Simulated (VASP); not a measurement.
A run of VASP 6.6.1:

Contents of INCAR:

```
PREC = Accurate
ENCUT = 520
EDIFF = 1E-8
ISMEAR = -1
SIGMA = 0.03
LREAL = False
LASPH = True
NELM = 150
ALGO = Normal
ISIF = 2
LWAVE = False
LCHARG = False
ISPIN = 2
MAGMOM = 5 0 0 0
LORBIT = 11
LMAXMIX = 6
GGA = PE
LEFG = True
NBANDS = 23
```

KPOINTS

```
Automatic mesh
0
Gamma
  9 9 9
```

File POSCAR:

```
SmMg3
1.0
    0.0000000000      3.6855000000      3.6855000000
    3.6855000000      0.0000000000      3.6855000000
    3.6855000000      3.6855000000      0.0000000000
Sm Mg
1 3
Direct
    0.0000000000      0.0000000000      0.0000000000
    0.5000000000      0.5000000000      0.5000000000
    0.2500000000      0.2500000000      0.2500000000
    0.7500000000      0.7500000000      0.7500000000
```

Potentials or basis: VASP PAW PBE potentials, release 64 (Sm, Mg).

Run with:

```sh
$ cat potpaw_PBE.64/Sm/POTCAR potpaw_PBE.64/Mg/POTCAR > POTCAR
$ mpirun -np 1 vasp_std > vasp.out
```

Hardware: 1 thread of AMD EPYC 9R45 96-Core Processor (Zen 5) (shared host).

Question: Estimate the wall time of this run.

Answer: It took 3.9 min on 1 thread of AMD EPYC 9R45 96-Core Processor (Zen 5), on a shared host, peak memory 0.34 GiB. Counts: scf iterations 27, k points 35.
